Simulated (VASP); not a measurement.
The system is CoIrC4N4.

```
Co Ir C N
1.0
     5.88262    0.00000    0.00000
     0.00000    5.88262    0.00000
     0.00000    0.00000    5.88262
Co Ir C N
1 1 4 4
Direct
  0.50000 0.50000 0.50000
  0.00000 0.00000 0.00000
  0.18814 0.18814 0.18814
  0.18814 0.81186 0.81186
  0.81186 0.18814 0.81186
  0.81186 0.81186 0.18814
  0.30297 0.30297 0.30297
  0.30297 0.69703 0.69703
  0.69703 0.30297 0.69703
  0.69703 0.69703 0.30297
```

```yaml
Program: VASP 6.6.1
Task: relaxation of cell and atoms
Functional: PBE
Potentials_or_basis: VASP PAW PBE potentials, release 64 (Co, Ir, C, N)
Cutoff: 600 eV
k_mesh: 4 × 4 × 4
Occupations: gaussian, width 0.1 eV
Spin: collinear spin, ferrimagnetic start
Starting_moments: "[-3.0, 1.0, 0.0, 0.0, 0.0, 0.0, 0.0, 0.0, 0.0, 0.0] μB"
```

At the start: pressure 1.3 GPa; volume 20.36 Å³/atom.

Question: Where does the relaxation end?

Answer: Over 12 steps the energy falls by 40.2 meV/atom and the volume is 19.42 Å³/atom (-4.6 %); space group P-43m (No. 215, to 0.1 Å) before and after; moment 0.09 μB per cell.

The path:
| step | energy change (eV) | largest force (eV/Å) | pressure (GPa) | volume (Å³) |
| --- | --- | --- | --- | --- |
| 1 | 0.0000 | 2.3456 | 1.27 | 203.57 |
| 2 | 1.9647 | 8.0146 | -11.99 | 208.36 |
| 3 | -0.0786 | 1.6641 | -1.48 | 204.27 |
| 4 | -0.3431 | 0.6120 | -2.48 | 201.99 |
| 5 | -0.3499 | 0.5566 | -2.57 | 201.56 |
| 6 | 0.1467 | 5.8240 | 6.93 | 193.41 |
| 7 | -0.3682 | 0.3939 | -1.26 | 200.20 |
| 8 | -0.4005 | 0.1036 | -0.20 | 194.95 |
| 9 | -0.4006 | 0.1291 | -0.15 | 194.69 |
| 10 | -0.3972 | 0.4728 | 0.73 | 193.69 |
| 11 | -0.4009 | 0.0928 | 0.05 | 194.47 |
| 12 | -0.4016 | 0.0244 | 0.05 | 194.17 |

Final structure:
```xyz
10
Lattice="5.7907 0.0000 0.0000 0.0000 5.7907 0.0000 0.0000 0.0000 5.7907" Properties=species:S:1:pos:R:3 pbc="T T T"
Co    2.8953    2.8953    2.8953
Ir    0.0000    0.0000    0.0000
C     1.1264    1.1264    1.1264
C     1.1264    4.6643    4.6643
C     4.6643    1.1264    4.6643
C     4.6643    4.6643    1.1264
N     1.8098    1.8098    1.8098
N     1.8098    3.9809    3.9809
N     3.9809    1.8098    3.9809
N     3.9809    3.9809    1.8098
```

Timing: the PBE cell relaxation behind this (10 atoms in its input) took 16 min of wall time on one MPI rank of Intel Xeon 6975P-C (Granite Rapids). Launch command: `mpirun -np 1 vasp_std > vasp.out`. The host was shared with other jobs, which can slow a run.
